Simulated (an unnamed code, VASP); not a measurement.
# TaSe2 in VASP and in the unnamed code

File INCAR:

```
SYSTEM = TaSe2
  PREC = Accurate
  ENCUT = 400
  EDIFF = 1E-6
  ISMEAR = 0
  SIGMA = 0.04
  LREAL = .False.
  LASPH = .True.
  NELM = 120
  ALGO = Normal
  ISIF = 2
  LWAVE = .False.
  LCHARG = .False.
  LDIPOL = .True.
  IDIPOL = 3
  DIPOL = 0.5 0.5 0.374
  GGA = PS
  IVDW = 13
  NBANDS = 18
  GGA_COMPAT = .False.
  NELMDL = -8
```

Contents of KPOINTS:

```
regular mesh
0
Gamma
  12 12 1
  0 0 0
```

The input POSCAR:

```
TaSe2
1.0
    3.3818115583      0.0000000000      0.0000000000
   -1.6909057792      2.9287347203      0.0000000000
    0.0000000000      0.0000000000     25.0200000000
Se Ta
2 1
Direct
    0.6666666667      0.3333333333      0.3066460473
    0.6666666667      0.3333333333      0.4407735579
    0.3333333333      0.6666666667      0.3739813073
```

Input for the unnamed code:

```yaml
crystal:
  lattice:
    - [3.3818115583, 0.0, 0.0]
    - [-1.6909057792, 2.9287347203, 0.0]
    - [0.0, 0.0, 25.02]
  atoms:
    - { symbol: Se, position: [0.6666666667, 0.3333333333, 0.3066460473] }
    - { symbol: Ta, position: [0.3333333333, 0.6666666667, 0.3739813073] }
    - { symbol: Se, position: [0.6666666667, 0.3333333333, 0.4407735579] }
basis:
  ecutwfc: 420
kpoints:
  mp_grid: { grid: [12, 12, 1] }
hamiltonian:
  xc: pbesol
  dispersion: d4
  pseudopotentials: { kind: paw, paw: { folder: soft_1 } }
scf:
  occupations: { method: gaussian, width: 0.04 }
  n_extra_bands: 7
  max_iter: 160
output:
  forces: true
  eigenvalues: true
  write_density: true
  write_potential: true
  elf: true
  volumetric_format: npy
efield:
  axis: 3
  dipole_correction: true
```

Alike in both runs: task single point; functional PBEsol; dispersion D4; k mesh 12 × 12 × 1; occupations gaussian, width 0.04 eV; no spin polarisation.

|  | VASP | unnamed code |
| --- | --- | --- |
| version | VASP 6.6.1 | unnamed code |
| potentials or method | VASP PAW PBE potentials, release 64 (Se, Ta_pv), cutoff 400 eV | scalar-relativistic, plane waves, PAW |
| valence electrons in the cell | 23 | 45 |

The unnamed code gave:

| Item | Value |
| --- | --- |
| gap on the k mesh at the Fermi level (eV) | none |
| rms of the force components (eV/Å) | 0.061 |

**Question.** Which values does VASP return?

**Answer.** gap on the k mesh at the Fermi level (eV): none; rms of the force components (eV/Å): 0.063.

VASP's potentials were made for PBE, not for PBEsol, and the unnamed code warns of the same on its side. A gap of «none» marks a metal or a gap that the smearing closes. VASP's potentials hold 23 valence electrons a cell and the unnamed code's 45, so a difference there can come from the potentials and not from the codes.

Neither program's run includes spin-orbit coupling.

Time and hardware:

- unnamed code: 10 s of wall time on 2 threads of an Arm Neoverse V2, started by `dft run input.yaml --threads 2 --pin off --max-ram 5120MiB --backend cpu --events-out ev --progress --plain --runs-dir out`.

Each run was timed once on a host shared with other jobs, which can slow it. A run may also have computed things that aren't shown. The unnamed code was a development build.
